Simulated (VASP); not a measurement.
The system is Al5Ga3As8.

```
Al Ga As
1.0
    11.33748    0.00000    0.00000
     0.00000   11.33748    0.00000
     0.00000    0.00000   11.33748
Al Ga As
20 12 32
Direct
  0.00261 0.00111 0.00107
  0.00012 0.49905 0.99836
  0.50089 0.99948 0.99817
  0.50268 0.99989 0.50146
  0.49587 0.50237 0.00160
  0.25245 0.25013 0.00120
  0.25155 0.74968 0.00309
  0.25210 0.74994 0.50191
  0.75235 0.25293 0.00110
  0.74960 0.74962 0.99823
  0.24855 0.99906 0.25104
  0.24841 0.00077 0.74974
  0.24831 0.50078 0.74969
  0.75047 0.99854 0.75088
  0.74398 0.50160 0.74717
  0.99882 0.24800 0.74796
  0.00086 0.75091 0.74777
  0.49941 0.25229 0.25037
  0.49772 0.25338 0.75027
  0.50214 0.74946 0.74986
  0.00326 0.99795 0.50165
  0.99978 0.50199 0.50087
  0.49971 0.49768 0.50069
  0.24996 0.25125 0.50019
  0.74967 0.25025 0.50217
  0.74865 0.75041 0.50344
  0.24951 0.50242 0.24809
  0.75245 0.99867 0.24967
  0.74950 0.50108 0.25048
  0.99625 0.25144 0.24875
  0.00060 0.75014 0.25057
  0.49775 0.75119 0.24912
  0.12329 0.12503 0.12381
  0.12277 0.12606 0.62572
  0.12656 0.62440 0.12578
  0.12473 0.62252 0.62599
  0.62613 0.12434 0.12170
  0.62751 0.12395 0.62553
  0.62721 0.62391 0.12559
  0.62432 0.62578 0.62585
  0.37427 0.37211 0.12601
  0.37339 0.37500 0.62374
  0.37379 0.87574 0.12593
  0.37170 0.87662 0.62479
  0.87881 0.37312 0.12455
  0.87582 0.37329 0.62522
  0.87587 0.87530 0.12461
  0.87883 0.87428 0.62530
  0.37305 0.12478 0.37444
  0.37361 0.12110 0.87634
  0.37465 0.62347 0.37564
  0.37402 0.62493 0.87429
  0.87993 0.12371 0.37600
  0.87455 0.12397 0.87275
  0.87712 0.62457 0.37482
  0.87792 0.62490 0.87641
  0.12445 0.37628 0.36994
  0.12643 0.37489 0.87743
  0.12577 0.87908 0.37278
  0.12730 0.87731 0.87647
  0.62499 0.37555 0.37634
  0.62454 0.37578 0.87073
  0.62899 0.87521 0.37484
  0.62939 0.87415 0.87323
```

```yaml
Program: VASP 6.6.1
Task: relaxation of volume and atoms at fixed shape
Functional: PBEsol
Potentials_or_basis: VASP PAW PBE potentials, release 64 (Al, Ga_d, As)
Cutoff: 500 eV
k_mesh: 1 × 1 × 1, shifted
Occupations: fermi-dirac, width 0.05 eV
Spin: no spin polarisation
```

At the start: pressure 0.3 GPa; volume 22.77 Å³/atom.

Q: Where does the relaxation end?

A: Over 10 steps the energy falls by 7.1 meV/atom and the volume is 22.85 Å³/atom (+0.4 %); space group P1 (No. 1, to 0.1 Å) before and after.

Step by step:
| step | energy change (eV) | largest force (eV/Å) | pressure (GPa) | volume (Å³) |
| --- | --- | --- | --- | --- |
| 1 | 0.0000 | 0.9380 | 0.34 | 1457.30 |
| 2 | -0.4038 | 0.1997 | -0.24 | 1467.66 |
| 3 | -0.4142 | 0.1703 | -0.33 | 1469.63 |
| 4 | -0.4384 | 0.0939 | 0.14 | 1459.81 |
| 5 | -0.4385 | 0.0923 | 0.17 | 1459.30 |
| 6 | -0.4479 | 0.0590 | 0.05 | 1461.76 |
| 7 | -0.4498 | 0.0729 | -0.03 | 1463.41 |
| 8 | -0.4536 | 0.0443 | -0.02 | 1463.24 |
| 9 | -0.4552 | 0.0428 | -0.01 | 1463.04 |
| 10 | -0.4571 | 0.0282 | 0.01 | 1462.56 |

Final structure:
```yaml
crystal:
  lattice:
    - [11.35109, 0.00000, 0.00000]
    - [0.00000, 11.35109, 0.00000]
    - [0.00000, 0.00000, 11.35109]
  atoms:
    - { symbol: Al, position: [0.99986, 0.00017, 0.00024] }
    - { symbol: Al, position: [0.00024, 0.49938, 0.00029] }
    - { symbol: Al, position: [0.50143, 0.99925, 0.00012] }
    - { symbol: Al, position: [0.50062, 0.00042, 0.49964] }
    - { symbol: Al, position: [0.49952, 0.50011, 0.00051] }
    - { symbol: Al, position: [0.25034, 0.24961, 0.00052] }
    - { symbol: Al, position: [0.25069, 0.75029, 0.00096] }
    - { symbol: Al, position: [0.25049, 0.74952, 0.49987] }
    - { symbol: Al, position: [0.74960, 0.25042, 0.99983] }
    - { symbol: Al, position: [0.75042, 0.74891, 0.00046] }
    - { symbol: Al, position: [0.25015, 0.00048, 0.24993] }
    - { symbol: Al, position: [0.24996, 0.00054, 0.74956] }
    - { symbol: Al, position: [0.24975, 0.49965, 0.74979] }
    - { symbol: Al, position: [0.75048, 0.99997, 0.74952] }
    - { symbol: Al, position: [0.74917, 0.50039, 0.74919] }
    - { symbol: Al, position: [0.99960, 0.25022, 0.74960] }
    - { symbol: Al, position: [0.00058, 0.74975, 0.75018] }
    - { symbol: Al, position: [0.50046, 0.24958, 0.25000] }
    - { symbol: Al, position: [0.49973, 0.24995, 0.74965] }
    - { symbol: Al, position: [0.49957, 0.75029, 0.74984] }
    - { symbol: Ga, position: [0.00107, 0.99991, 0.49958] }
    - { symbol: Ga, position: [0.99995, 0.50017, 0.49967] }
    - { symbol: Ga, position: [0.50061, 0.49938, 0.49934] }
    - { symbol: Ga, position: [0.24992, 0.25087, 0.49903] }
    - { symbol: Ga, position: [0.75086, 0.25014, 0.50014] }
    - { symbol: Ga, position: [0.75060, 0.75040, 0.49961] }
    - { symbol: Ga, position: [0.25030, 0.50057, 0.25004] }
    - { symbol: Ga, position: [0.75126, 0.00002, 0.24986] }
    - { symbol: Ga, position: [0.75012, 0.50041, 0.25087] }
    - { symbol: Ga, position: [0.99927, 0.25054, 0.25036] }
    - { symbol: Ga, position: [0.00018, 0.75028, 0.25062] }
    - { symbol: Ga, position: [0.50129, 0.75018, 0.25059] }
    - { symbol: As, position: [0.12450, 0.12538, 0.12546] }
    - { symbol: As, position: [0.12537, 0.12606, 0.62444] }
    - { symbol: As, position: [0.12478, 0.62509, 0.12522] }
    - { symbol: As, position: [0.12530, 0.62496, 0.62493] }
    - { symbol: As, position: [0.62585, 0.12466, 0.12511] }
    - { symbol: As, position: [0.62548, 0.12531, 0.62485] }
    - { symbol: As, position: [0.62493, 0.62456, 0.12553] }
    - { symbol: As, position: [0.62464, 0.62581, 0.62412] }
    - { symbol: As, position: [0.37512, 0.37491, 0.12558] }
    - { symbol: As, position: [0.37490, 0.37518, 0.62443] }
    - { symbol: As, position: [0.37617, 0.87516, 0.12579] }
    - { symbol: As, position: [0.37529, 0.87571, 0.62466] }
    - { symbol: As, position: [0.87424, 0.37528, 0.12524] }
    - { symbol: As, position: [0.87503, 0.37573, 0.62471] }
    - { symbol: As, position: [0.87518, 0.87439, 0.12509] }
    - { symbol: As, position: [0.87611, 0.87515, 0.62477] }
    - { symbol: As, position: [0.37514, 0.12533, 0.37520] }
    - { symbol: As, position: [0.37575, 0.12455, 0.87547] }
    - { symbol: As, position: [0.37599, 0.62478, 0.37474] }
    - { symbol: As, position: [0.37489, 0.62512, 0.87509] }
    - { symbol: As, position: [0.87531, 0.12473, 0.37528] }
    - { symbol: As, position: [0.87498, 0.12532, 0.87504] }
    - { symbol: As, position: [0.87514, 0.62505, 0.37496] }
    - { symbol: As, position: [0.87545, 0.62448, 0.87489] }
    - { symbol: As, position: [0.12470, 0.37558, 0.37438] }
    - { symbol: As, position: [0.12557, 0.37451, 0.87518] }
    - { symbol: As, position: [0.12575, 0.87487, 0.37500] }
    - { symbol: As, position: [0.12572, 0.87545, 0.87543] }
    - { symbol: As, position: [0.62568, 0.37429, 0.37492] }
    - { symbol: As, position: [0.62444, 0.37566, 0.87472] }
    - { symbol: As, position: [0.62611, 0.87554, 0.37472] }
    - { symbol: As, position: [0.62611, 0.87430, 0.87479] }
```

Caveat: the PAW data sets were made with another functional, which shifts forces and pressure a little.

Cost: the PBEsol cell relaxation behind this (64 atoms in its input) needed 92 min of wall time on one MPI rank of Intel Xeon Platinum 8275CL (Skylake/Cascade Lake). The command was `mpirun -np 1 vasp_std > vasp.out`. The host was shared, so the time is rough.
